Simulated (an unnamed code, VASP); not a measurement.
## BaTe in VASP and in the unnamed code

```
CELL_PARAMETERS angstrom
0.00000 3.41000 3.41000
3.41000 0.00000 3.41000
3.41000 3.41000 0.00000
ATOMIC_POSITIONS crystal
Ba 0.00000 0.00000 0.00000
Te 0.48240 0.51760 0.51760
```

Alike in both runs: task electric field gradients; functional PBE; k mesh 10 × 10 × 10; occupations fermi-dirac, width 0.05 eV; no spin polarisation.

|  | VASP | unnamed code |
| --- | --- | --- |
| version | VASP 6.6.1 | unnamed code |
| potentials or method | VASP PAW PBE potentials, release 64 (Ba_sv, Te), cutoff 520 eV | all-electron PAW with datasets made for the crystal, scalar-relativistic |

VASP gave:

| Property | Result |
| --- | --- |
| pressure (GPa) | 4.4 |
| traceless stress, the component that is largest in VASP (GPa) | 0.44 |
| rms of the force components (eV/Å) | 0.222 |
| size of Vzz on the site where it differs most (V/Å²) | 6.7 |

Q: Estimate the unnamed code's values.

A: Pressure (GPa): 3.9; traceless stress, the component that is largest in VASP (GPa): 0.42; rms of the force components (eV/Å): 0.211; size of Vzz on the site where it differs most (V/Å²): 6.4.

Atom by atom the forces differ by 0.010 eV/Å (rms over components). The unnamed code ran all-electron here, and VASP with PAW potentials.

Neither program's run includes spin-orbit coupling.
